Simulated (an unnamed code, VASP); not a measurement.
Co in VASP and in the unnamed code

```xyz
6
Lattice="0.0000 3.1885 3.1885 3.1885 0.0000 3.1885 3.1885 3.1885 0.0000" Properties=species:S:1:pos:R:3 pbc="T T T"
Co    1.5943    1.5943    1.5943
Co    0.0000    0.0000    0.0000
Co    2.3914    2.3914    3.9856
Co    2.3914    3.9856    2.3914
Co    3.9856    2.3914    2.3914
Co    3.9856    3.9856    3.9856
```

Alike in both runs: task single point; functional PBEsol; k mesh 6 × 6 × 6; collinear spin.

|  | VASP | unnamed code |
| --- | --- | --- |
| version | VASP 6.6.1 | unnamed code |
| potentials or method | VASP PAW PBE potentials, release 64 (Co), cutoff 520 eV | plane waves, PAW |
| occupations | fermi-dirac, width 0.1 eV | fermi-dirac |
| valence electrons in the cell | 54 | 102 |

```tsv
	VASP	unnamed code	unnamed code less VASP
pressure (GPa)	1.7	2.8	+1.12
net moment per atom (μB)	1.60	1.61	+0.016
size of the moment on the site where the two differ most (μB)	1.56	1.63	+0.070
```

VASP's potentials were made for PBE, not for PBEsol. Site moments also hang on the region over which each program counts them. VASP's potentials hold 54 valence electrons a cell and the unnamed code's 102, so a difference there can come from the potentials and not from the codes.
